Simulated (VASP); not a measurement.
# Ti4Bi2Te: single point with PBE

Crystal: Ti4Bi2Te.

```xyz
7
Lattice="5.7462 0.0000 0.0000 -2.8731 4.9764 0.0000 0.0000 0.0000 5.1496" Properties=species:S:1:pos:R:3 pbc="T T T"
Ti    2.8731    0.0000    2.5748
Ti   -1.4366    2.4882    2.5748
Ti    1.4366    2.4882    2.5748
Ti    0.0000    0.0000    0.0000
Bi    0.0000    3.3176    0.0000
Bi    2.8731    1.6588    0.0000
Te    0.0000    0.0000    2.5748
```

The cell was generated, and may not be a known phase.

```
Program                : VASP 6.6.1
Task                   : single point
Functional             : PBE
Potentials or basis    : VASP PAW PBE potentials, release 64 (Ti_sv, Bi_d, Te)
Cutoff                 : 520 eV
k mesh                 : 6 × 6 × 6
Occupations            : gaussian, width 0.1 eV
Spin                   : no spin polarisation
Dipole correction      : no
Further INCAR settings : ALGO = Fast; EDIFF = 1e-06; NBANDS = 51
```

- Pressure: 0.0 GPa
- Band gap on the k mesh: zero (bands 42 and 43 overlap by 0.55 eV)

Levels at points of the mesh, in eV from the Fermi level:
| k point | band 40 | band 41 | band 42 | band 43 | band 44 | band 45 |
| --- | --- | --- | --- | --- | --- | --- |
| (0.00, 0.00, 0.00) | -1.31 | -1.31 | -0.24 | 0.10 | 0.10 | 0.78 |
| (0.50, 0.00, 0.00) | -1.04 | -0.38 | -0.01 | 0.08 | 0.39 | 0.48 |
| (0.00, 0.00, 0.50) | -1.69 | -1.48 | 0.05 | 0.34 | 0.34 | 0.68 |
| (0.50, 0.00, 0.50) | -0.43 | -0.18 | 0.03 | 0.04 | 0.12 | 0.34 |

Wall time 13 min on 1 thread of Intel(R) Xeon(R) 6975P-C (Granite Rapids) (shared host), peak memory 0.4 GiB.

Caveat: spin-orbit coupling is left out, which moves the levels of the heavy elements.
